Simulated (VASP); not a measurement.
Input of a VASP 6.6.1 run:

File INCAR:

```
SYSTEM = Mn
  PREC = Accurate
  ENCUT = 500
  EDIFF = 1E-6
  ISMEAR = -1
  SIGMA = 0.1
  LREAL = .FALSE.
  LASPH = .TRUE.
  NELM = 120
  ALGO = Normal
  ISIF = 2
  LWAVE = .FALSE.
  LCHARG = .TRUE.
  GGA = CA
  LELF = .TRUE.
  LVHAR = .TRUE.
  NBANDS = 20
  GGA_COMPAT = .FALSE.
```

The input KPOINTS:

```
Automatic mesh
0
G
  24 24 13
  0 0 0
```

Contents of POSCAR:

```
Mn
1.0
   -1.3439567319      1.6354144334      1.1987176510
    1.6354144334     -1.3439567319      1.1987176510
    2.7330970638      2.7330970638     -0.6649123368
Mn
2
Direct
    0.0416635149      0.9583364851      0.0000000000
    0.7083364851      0.2916635149      0.5000000000
```

Potentials or basis: VASP PAW LDA potentials, release 64 (Mn_pv).

Run with:

```console
$ cat potpaw_LDA.64/Mn_pv/POTCAR > POTCAR
$ mpirun -np 1 vasp_std > vasp.out
```

**Question.** What does it give for the band gap on the k mesh?

**Answer.** Zero (bands 13 and 14 overlap by 2.32 eV).

**Question.** What does it give for the pressure?

**Answer.** 0.4 GPa.

Caveat: the run has no spin polarisation. Spin polarisation is off, so any magnetic state and its effect on volume and gap are missing.

A run of the LDA single point behind this (2 atoms in its input) took 3.7 min of wall time on one MPI rank of Intel Xeon 6975P-C (Granite Rapids). The host was shared, so the time is rough.
